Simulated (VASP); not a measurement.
# SbW (P2_13) in VASP: a series of runs, part 2 of 2

VASP 6.6.1.

## Step 3: Single point, PBE

This run uses another cell than the first one, of 19.02 Å³/atom.

File INCAR:

```
SYSTEM = SbW
PREC = Accurate ; ENCUT = 500
EDIFF = 1E-6 ; ISMEAR = 0
SIGMA = 0.1 ; LREAL = .False.
LASPH = .True. ; NELM = 120
ALGO = Normal ; ISIF = 2
LWAVE = .False. ; LCHARG = .False.
GGA = PE ; NBANDS = 48
GGA_COMPAT = .False.
```

File KPOINTS:

```
Automatic mesh
0
Gamma
  8 8 8
  0 0 0
```

File POSCAR:

```
SbW
1.0
    5.3386561263      0.0000000000      0.0000000000
    0.0000000000      5.3386561263      0.0000000000
    0.0000000000      0.0000000000      5.3386561263
Sb W
4 4
Direct
    0.1592739969      0.1592739969      0.1592739969
    0.3407260031      0.8407260031      0.6592739969
    0.6592739969      0.3407260031      0.8407260031
    0.8407260031      0.6592739969      0.3407260031
    0.8669622591      0.8669622591      0.8669622591
    0.6330377409      0.1330377409      0.3669622591
    0.3669622591      0.6330377409      0.1330377409
    0.1330377409      0.3669622591      0.6330377409
```

Potentials or basis: VASP PAW PBE potentials, release 64 (Sb, W_sv).

Launch:

```sh
$ cat potpaw_PBE.64/Sb/POTCAR potpaw_PBE.64/W_sv/POTCAR > POTCAR
$ mpirun -np 1 vasp_std > vasp.out
```

OUTCAR:

```text
SYSTEM = SbW
   PREC = Accurate
   ENCUT = 500
   EDIFF = 1E-6
   ISMEAR = 0
   LREAL = .False.
   LASPH = .True.
   NELM = 120
   ISIF = 2
   GGA = PE

 ion  position               nearest neighbor table
   1  0.159  0.159  0.159-   5 2.70   6 2.77   7 2.77   8 2.77   8 3.02   6 3.02   7 3.02   4 3.31
                             4 3.31   2 3.31   2 3.31   3 3.31   3 3.31
   2  0.341  0.841  0.659-   6 2.70   5 2.77   7 2.77   8 2.77   5 3.02   7 3.02   8 3.02   3 3.31
                             3 3.31   1 3.31   1 3.31   4 3.31   4 3.31
   3  0.659  0.341  0.841-   7 2.70   6 2.77   5 2.77   8 2.77   6 3.02   8 3.02   5 3.02   2 3.31
                             2 3.31   4 3.31   1 3.31   1 3.31   4 3.31
   4  0.841  0.659  0.341-   8 2.70   6 2.77   7 2.77   5 2.77   7 3.02   5 3.02   6 3.02   1 3.31
                             1 3.31   3 3.31   2 3.31   3 3.31   2 3.31
   5  0.867  0.867  0.867-   1 2.70   2 2.77   3 2.77   4 2.77   4 3.02   2 3.02   3 3.02   6 3.27
                             6 3.27   7 3.27   8 3.27   8 3.27   7 3.27
   6  0.633  0.133  0.367-   2 2.70   1 2.77   3 2.77   4 2.77   1 3.02   3 3.02   4 3.02   7 3.27
                             8 3.27   5 3.27   5 3.27   7 3.27   8 3.27
   7  0.367  0.633  0.133-   3 2.70   2 2.77   1 2.77   4 2.77   2 3.02   4 3.02   1 3.02   6 3.27
                             8 3.27   8 3.27   6 3.27   5 3.27   5 3.27
   8  0.133  0.367  0.633-   4 2.70   2 2.77   3 2.77   1 2.77   3 3.02   1 3.02   2 3.02   6 3.27
[... 207 lines left out ...]
  band No.  band energies     occupation
      1     -62.7724      2.00000
      2     -62.7616      2.00000
      3     -62.7616      2.00000
      4     -62.7616      2.00000
      5     -27.0775      2.00000
      6     -27.0775      2.00000
[... 1213 lines left out ...]
     47      14.2641      0.00000
     48      14.5286      0.00000

 [... further k-points ...]
[... 5 lines left out ...]
  --------------------------------------------------------------------------------------
  -------------------------------------------------------------------------------------
  Total        0.0052130      0.0052130      0.0052130      0.0000000      0.0000000      0.0000000
  in kB        0.0548907      0.0548907      0.0548907      0.0000000      0.0000000      0.0000000
  external PRESSURE =       0.0548907 kB  Pullay stress =       0.0000000 kB

 VOLUME and BASIS-vectors are now :
 -----------------------------------------------------------------------------
  energy-cutoff  :      500.00
  volume of cell :      152.16
      direct lattice vectors                 reciprocal lattice vectors
     5.338656126  0.000000000  0.000000000     0.187313057  0.000000000  0.000000000
     0.000000000  5.338656126  0.000000000     0.000000000  0.187313057  0.000000000
     0.000000000  0.000000000  5.338656126     0.000000000  0.000000000  0.187313057

 POSITION                                       TOTAL-FORCE (eV/Angst)
 -----------------------------------------------------------------------------------
      0.85031      0.85031      0.85031        -0.001963     -0.001963     -0.001963
      1.81902      4.48835      3.51964         0.001963      0.001963     -0.001963
      3.51964      1.81902      4.48835        -0.001963      0.001963      0.001963
      4.48835      3.51964      1.81902         0.001963     -0.001963      0.001963
      4.62841      4.62841      4.62841         0.002295      0.002295      0.002295
      3.37957      0.71024      1.95909        -0.002295     -0.002295      0.002295
      1.95909      3.37957      0.71024         0.002295     -0.002295     -0.002295
      0.71024      1.95909      3.37957        -0.002295      0.002295     -0.002295
 -----------------------------------------------------------------------------------
    total drift:                                0.000000      0.000000      0.000000

  FREE ENERGIE OF THE ION-ELECTRON SYSTEM (eV)
  ---------------------------------------------------
  free  energy   TOTEN  =       -63.3300664191 eV

  energy  without entropy=      -63.2940325396  energy(sigma->0) =      -63.31204948
```

OSZICAR:

```text
N       E                     dE             d eps       ncg     rms          rms(c)
DAV:   1     0.895207084414E+03    0.89521E+03   -0.38941E+04  4536   0.155E+03
DAV:   2    -0.122033047120E+02   -0.90741E+03   -0.88553E+03  4888   0.477E+02
DAV:   3    -0.637865178092E+02   -0.51583E+02   -0.49854E+02  5312   0.110E+02
DAV:   4    -0.654655895250E+02   -0.16791E+01   -0.16476E+01  5648   0.197E+01
DAV:   5    -0.655035582421E+02   -0.37969E-01   -0.37850E-01  5200   0.287E+00    0.321E+01
DAV:   6    -0.636429999929E+02    0.18606E+01   -0.73882E+00  5352   0.127E+01    0.112E+01
DAV:   7    -0.633761980527E+02    0.26680E+00   -0.52814E-01  5216   0.296E+00    0.457E+00
DAV:   8    -0.633314248256E+02    0.44773E-01   -0.12272E-01  5080   0.141E+00    0.421E-01
DAV:   9    -0.633303608658E+02    0.10640E-02   -0.10602E-02  5888   0.402E-01    0.204E-01
DAV:  10    -0.633300845517E+02    0.27631E-03   -0.13353E-03  5112   0.200E-01    0.123E-01
DAV:  11    -0.633300727404E+02    0.11811E-04   -0.96126E-05  5200   0.528E-02    0.190E-02
DAV:  12    -0.633300691060E+02    0.36343E-05   -0.13782E-05  5200   0.245E-02    0.776E-03
DAV:  13    -0.633300671365E+02    0.19695E-05   -0.10370E-06  3104   0.702E-03    0.159E-03
DAV:  14    -0.633300664191E+02    0.71739E-06   -0.17245E-07  3136   0.268E-03
   1 F= -.63330066E+02 E0= -.63312049E+02  d E =-.360339E-01
```

stdout:

```text
POSCAR found type information on POSCAR SbW
 POSCAR found :  2 types and       8 ions
 scaLAPACK will be used
 LDA part: xc-table for (Slater+PW92), standard interpolation
 POSCAR, INCAR and KPOINTS ok, starting setup
 FFT: planning ... GRIDC
 FFT: planning ... GRID_SOFT
 FFT: planning ... GRID
 WAVECAR not read
 entering main loop
```

Wall time 8.1 min (1 thread of Intel Xeon 8481C, shared host); peak memory 0.39 GiB.

Results:

```yaml
Free_energy: -63.3301 eV
Pressure: 0.0 GPa
Largest_force: 0.004 eV/Å
Band_gap_on_the_k_mesh: zero (bands 38 and 39 overlap by 0.41 eV)
```

Forces in eV/Å, atoms in the order of the input:
```
Sb  -0.002 -0.002 -0.002
Sb   0.002  0.002 -0.002
Sb  -0.002  0.002  0.002
Sb   0.002 -0.002  0.002
W    0.002  0.002  0.002
W   -0.002 -0.002  0.002
W    0.002 -0.002 -0.002
W   -0.002  0.002 -0.002
```

Levels at points of the mesh, in eV from the Fermi level:
| k point | band 35 | band 36 | band 37 | band 38 | band 39 | band 40 | band 41 | band 42 |
| --- | --- | --- | --- | --- | --- | --- | --- | --- |
| (0.00, 0.00, 0.00) | -2.21 | 0.11 | 0.11 | 0.11 | 0.80 | 0.80 | 1.68 | 1.68 |
| (0.50, 0.00, 0.00) | -1.10 | -1.10 | 0.19 | 0.19 | 0.48 | 0.48 | 1.13 | 1.13 |
| (0.50, 0.50, 0.00) | -1.02 | -1.02 | -0.95 | -0.95 | 0.10 | 0.10 | 1.21 | 1.21 |
| (0.50, 0.50, 0.50) | -0.65 | -0.65 | -0.08 | -0.08 | -0.08 | -0.08 | 1.04 | 1.04 |

Caveat: spin-orbit coupling is left out, which moves the levels of the heavy elements.
